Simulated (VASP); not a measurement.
Here is a VASP 6.6.1 calculation.

File INCAR:

```
PREC = Accurate ; ENCUT = 500
EDIFF = 1E-6 ; ISMEAR = 0
SIGMA = 0.1 ; LREAL = False
LASPH = True ; NELM = 120
ALGO = Normal ; ISIF = 2
LWAVE = False ; LCHARG = False
GGA = PE ; NBANDS = 18
GGA_COMPAT = False
```

Contents of KPOINTS:

```
regular mesh
0
Gamma
  14 14 14
```

POSCAR

```
Au
1.0
    0.0000000000      2.9089867687      2.9089867687
    2.9089867687      0.0000000000      2.9089867687
    2.9089867687      2.9089867687      0.0000000000
Au
2
Direct
    0.0000000000      0.0000000000      0.0000000000
    0.2500000000      0.2500000000      0.2500000000
```

Potentials or basis: VASP PAW PBE potentials, release 64 (Au).

Launch:

```console
$ cat potpaw_PBE.64/Au/POTCAR > POTCAR
$ mpirun -np 1 vasp_std > vasp.out
```

Problem. Estimate the pressure.

Solution. 14.8 GPa.

Problem. What does it give for the band gap on the k mesh?

Solution. Zero (bands 11 and 12 overlap by 0.66 eV).

Caveat: the cell stands under pressure; spin-orbit coupling is left out, which moves the levels of the heavy elements.

The PBE single point behind this (2 atoms in its input) took 1.7 min (wall time) on one MPI rank of Intel Xeon (Emerald Rapids). The host was shared, so the time is rough.
